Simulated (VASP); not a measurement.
A run of VASP 6.6.1 is set up as follows.

INCAR

```
SYSTEM = Ga16As16H
  ALGO = Normal
  EDIFF = 1E-6
  ENCUT = 400
  GGA = PE
  GGA_COMPAT = .False.
  ISIF = 2
  ISMEAR = -1
  LASPH = .True.
  LCHARG = .True.
  LELF = .True.
  LREAL = Auto
  LVHAR = .True.
  LWAVE = .False.
  NBANDS = 166
  NELECT = 290.0
  NELM = 120
  PREC = Accurate
  SIGMA = 0.01
```

Contents of KPOINTS:

```
Automatic mesh
0
Gamma
  2 2 2
  0.5 0.5 0.5
```

POSCAR

```
Ga16As16H
1.0
   -5.6649742000      5.6649742000     -5.6649742000
    5.6649742000      5.6649742000      5.6649742000
    5.6649742000     -5.6649742000     -5.6649742000
Ga As H
16 16 1
Direct
    0.0025927900      0.0019697500      0.0045867500
   -0.0023316100      0.2473028700      0.7458351000
    0.0005857800      0.5009923800      0.5034882900
    0.0055890500      0.7512080400      0.2497435000
    0.2480805000     -0.0028234100      0.7459287400
    0.2628151700      0.2622047700      0.5113194400
    0.2538153100      0.5009799200      0.2499293100
    0.2513405900      0.7545041900     -0.0006454700
    0.5016193800     -0.0000779400      0.5035554400
    0.5016292300      0.2525721700      0.2499997700
    0.5015414100      0.5008559000      0.0740190900
    0.5016274900      0.7395987800      0.7501386400
    0.7520452800      0.0047641300      0.2496984500
    0.7552508500      0.2507951200     -0.0004976400
    0.7402894400      0.5009797000      0.7500617400
    0.7496765200      0.7489585000      0.4978244300
    0.0011899700      0.0005041400      0.7531184800
    0.0036592800      0.2513379000      0.4995069400
    0.0021793100      0.5009491900      0.2535314200
   -0.0004015400      0.7492352000     -0.0025810400
    0.2520085000      0.0030594000      0.4995222100
    0.2519428800      0.2511709900      0.2535394800
    0.2391180100      0.5009154100     -0.0042457500
    0.2533570000      0.7506354400      0.7491026900
    0.5017071300      0.0011381000      0.2535224600
    0.5016341700      0.2384901600     -0.0039682300
    0.5015292200      0.5008371800      0.7773043500
    0.5017081500      0.7507259200      0.5034045600
    0.7498710900     -0.0010546800     -0.0026162200
    0.7512125600      0.2526801900      0.7491352900
    0.7513162500      0.5009020100      0.5032431900
    0.7640678700      0.7632943700      0.2581394600
    0.5017243400      0.5014010700      0.2456199500
```

Potentials or basis: VASP PAW PBE potentials, release 64 (Ga_d, As, H).

Launch:

```bash
$ cat potpaw_PBE.64/Ga_d/POTCAR potpaw_PBE.64/As/POTCAR potpaw_PBE.64/H/POTCAR > POTCAR
$ mpirun -np 1 vasp_std > vasp.out
```

Problem. Estimate the largest force.

Solution. 0.102 eV/Å.

Forces in eV/Å, atoms in the order of the input:
```
Ga   0.006  0.015 -0.008
Ga   0.000  0.006 -0.009
Ga   0.008 -0.011  0.014
Ga   0.000 -0.010  0.009
Ga   0.009  0.006  0.001
Ga  -0.009  0.021  0.010
Ga   0.035 -0.036  0.030
Ga  -0.006 -0.002 -0.008
Ga  -0.014 -0.012 -0.009
Ga  -0.025 -0.032 -0.031
Ga  -0.013  0.016  0.016
Ga  -0.019  0.010  0.012
Ga  -0.005 -0.009  0.003
Ga   0.010 -0.002  0.009
Ga  -0.010  0.009  0.018
Ga   0.035  0.025 -0.032
As   0.005  0.003 -0.008
As   0.004  0.006 -0.020
As   0.007 -0.004 -0.003
As   0.001 -0.024  0.003
As   0.018  0.004  0.003
As   0.012 -0.046 -0.015
As  -0.030  0.029  0.083
As  -0.002  0.001 -0.018
As  -0.001 -0.004 -0.008
As  -0.087  0.034  0.031
As   0.059 -0.057 -0.060
As   0.046 -0.010 -0.014
As  -0.007 -0.026 -0.004
As   0.018  0.007  0.005
As   0.010 -0.010 -0.046
As  -0.030  0.087  0.025
H   -0.024  0.016  0.021
```

Caveat: the cell carries a net charge on a neutralising background, which shifts energy and pressure.

The PBE single point behind this (33 atoms in its input) needed 25 min on one MPI rank of Intel Xeon 8259CL. The host was shared with other jobs, which can slow a run.
